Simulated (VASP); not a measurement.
Set up this calculation in VASP 6.6.1, as the native input.

- Task: single point
- Functional: PBE
- Potentials or basis: VASP PAW PBE potentials, release 64 (Mg, Zn, Te, S)
- Cutoff: 520 eV
- k mesh: 4 × 4 × 4
- Occupations: gaussian, width 0.1 eV
- Spin: no spin polarisation
- Dipole correction: no
- Further INCAR settings: ALGO = Normal; EDIFF = 1e-06; NBANDS = 31

The structure of MgZn2TeS2 lies in POSCAR:

```
MgZn2TeS2
1.0
    4.3567087900      0.0000000000      0.0000000000
    0.0000000000      4.3567087900      0.0000000000
    0.0000000000      0.0000000000      7.2712560600
Mg Zn Te S
1 2 1 2
Direct
    0.0000000000      0.0000000000      0.0000000000
    0.5000000000      0.0000000000      0.8291289800
    0.0000000000      0.5000000000      0.1708710200
    0.5000000000      0.5000000000      0.0000000000
    0.5000000000      0.0000000000      0.3182089900
    0.0000000000      0.5000000000      0.6817910100
```

The cell was generated, and may not be a known phase.

These files were run (other wordings do the same):

INCAR

```
SYSTEM = MgZn2TeS2
PREC = Accurate
ENCUT = 520
EDIFF = 1E-6
ISMEAR = 0
SIGMA = 0.1
LREAL = .FALSE.
LASPH = .TRUE.
NELM = 80
ALGO = Normal
ISIF = 2
LWAVE = .FALSE.
LCHARG = .FALSE.
GGA = PE
NBANDS = 31
```

KPOINTS

```
regular mesh
0
G
  4 4 4
  0 0 0
```

Potentials or basis: VASP PAW PBE potentials, release 64 (Mg, Zn, Te, S).

The run is started by

```bash
$ cat potpaw_PBE.64/Mg/POTCAR potpaw_PBE.64/Zn/POTCAR potpaw_PBE.64/Te/POTCAR potpaw_PBE.64/S/POTCAR > POTCAR
$ mpirun -np 1 vasp_std > vasp.out
```

It gave:

```json
{
  "Pressure": "5.8 GPa",
  "Largest force": "3.257 eV/Å",
  "Band gap on the k mesh": "zero (bands 22 and 23 overlap by 0.71 eV)"
}
```

Caveat: the k points lie up to 0.36 Å⁻¹ apart, too coarse for converged energies and pressures of a metal; semilocal functionals underestimate gaps, and a narrow one can read as zero; spin-orbit coupling is left out, which moves the levels of the heavy elements; forces of over 1 eV/Å act on the atoms, so gaps and moduli don't describe the material at rest.

Wall time 33 s on 1 thread of Intel(R) Xeon(R) 6975P-C (Granite Rapids) (shared host), peak memory 0.26 GiB.
